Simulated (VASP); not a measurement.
Set up this calculation in VASP 6.6.1, as the native input.

```yaml
Task: single point
Functional: r2SCAN
Potentials_or_basis: VASP PAW PBE potentials, release 64 (K_sv)
Cutoff: 550 eV
k_mesh: 3 × 3 × 2
Occupations: gaussian, width 0.05 eV
Spin: no spin polarisation
Dipole_correction: no
Further_INCAR_settings: ALGO = Normal; EDIFF = 1e-06; NBANDS = 16
```

The system is K.

```
K
1.0
     4.76240    0.00000    0.00000
    -2.38120    4.12436    0.00000
     0.00000    0.00000    7.82997
K
2
Direct
  0.32868 0.67198 0.26047
  0.67132 0.32802 0.73953
```

One way to write it, as run:

POSCAR

```
K
1.0
    4.7623960000      0.0000000000      0.0000000000
   -2.3811980000      4.1243560000      0.0000000000
    0.0000000000      0.0000000000      7.8299710000
K
2
Direct
    0.3286764285      0.6719770268      0.2604701117
    0.6713235715      0.3280229732      0.7395298883
```

INCAR.step1

```
  PREC = Accurate
  ENCUT = 550
  ISMEAR = 0
  SIGMA = 0.05
  LREAL = F
  LASPH = T
  NELM = 120
  NBANDS = 16
  GGA = PE
  ALGO = Normal
  EDIFF = 1E-5
  LWAVE = T
  LCHARG = F
  GGA_COMPAT = F
```

INCAR.step2

```
  PREC = Accurate
  ENCUT = 550
  EDIFF = 1E-6
  ISMEAR = 0
  SIGMA = 0.05
  LREAL = F
  LASPH = T
  NELM = 120
  ALGO = Normal
  ISIF = 2
  LWAVE = F
  LCHARG = F
  METAGGA = R2SCAN
  LMIXTAU = T
  NBANDS = 16
  ISTART = 1
  GGA_COMPAT = F
```

KPOINTS

```
Automatic mesh
0
Gamma
  3 3 2
```

Potentials or basis: VASP PAW PBE potentials, release 64 (K_sv).

Launch:

```bash
$ cat potpaw_PBE.64/K_sv/POTCAR > POTCAR
$ cp INCAR.step1 INCAR
$ mpirun -np 1 vasp_std > vasp.out
$ cp INCAR.step2 INCAR
$ mpirun -np 1 vasp_std > vasp.out
```

Results of the run:

```json
{"Pressure": "0.0 GPa", "Largest force": "0.030 eV/Å", "Band gap on the k mesh": "zero (bands 9 and 10 overlap by 2.70 eV)"}
```

Caveat: the k points lie up to 0.51 Å⁻¹ apart, too coarse for converged energies and pressures of a metal; the PAW data sets were made with another functional, which shifts forces and pressure a little.

It took 96 s on 1 thread of Intel(R) Xeon(R) Processor (Emerald Rapids), on a shared host, peak memory 0.29 GiB.
